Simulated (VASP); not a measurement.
Crystal: HfSi3B2.

```
Hf Si B
1.0
     5.23883    0.00000    0.00000
    -2.61941    4.53696    0.00000
     0.00000    0.00000    3.19002
Hf Si B
1 3 2
Direct
  0.00000 0.00000 0.00000
  0.50000 0.00000 0.50000
  0.50000 0.50000 0.50000
  0.00000 0.50000 0.50000
  0.33333 0.66667 0.00000
  0.66667 0.33333 0.00000
```

| Property | Result |
| --- | --- |
| Program | VASP 6.6.1 |
| Task | relaxation of cell and atoms |
| Functional | PBE |
| Potentials or basis | VASP PAW PBE potentials, release 64 (Hf_pv, Si, B) |
| Cutoff | 600 eV |
| k mesh | 6 × 6 × 6 |
| Occupations | gaussian, width 0.1 eV |
| Spin | no spin polarisation |

At the start: pressure -8.2 GPa; volume 12.64 Å³/atom.

How do energy, volume and symmetry change on relaxing?

Over 5 steps the energy falls by 25.3 meV/atom and the volume is 11.69 Å³/atom (-7.5 %); space group P6/mmm (No. 191, to 0.1 Å) before and after.

Step by step:
```tsv
step	energy change (eV)	largest force (eV/Å)	pressure (GPa)	volume (Å³)
1	0.0000	0.0000	-8.18	75.82
2	-0.1025	0.0000	3.85	68.96
3	-0.1269	0.0000	-0.07	70.99
4	-0.1468	0.0000	-0.07	70.49
5	-0.1520	0.0000	0.05	70.15
```

Final structure:
```
Hf Si B
1.0
     5.06071    0.00000    0.00000
    -2.53035    4.38270    0.00000
     0.00000    0.00000    3.16286
Hf Si B
1 3 2
Direct
  0.00000 0.00000 0.00000
  0.50000 0.00000 0.50000
  0.50000 0.50000 0.50000
  0.00000 0.50000 0.50000
  0.33333 0.66667 0.00000
  0.66667 0.33333 0.00000
```

The PBE cell relaxation behind this (6 atoms in its input) needed 2.1 min of wall time on one MPI rank of Intel Xeon Platinum 8124M (Skylake/Cascade Lake). Command: `mpirun -np 1 vasp_std > vasp.out`. The host was shared, so the time is rough.
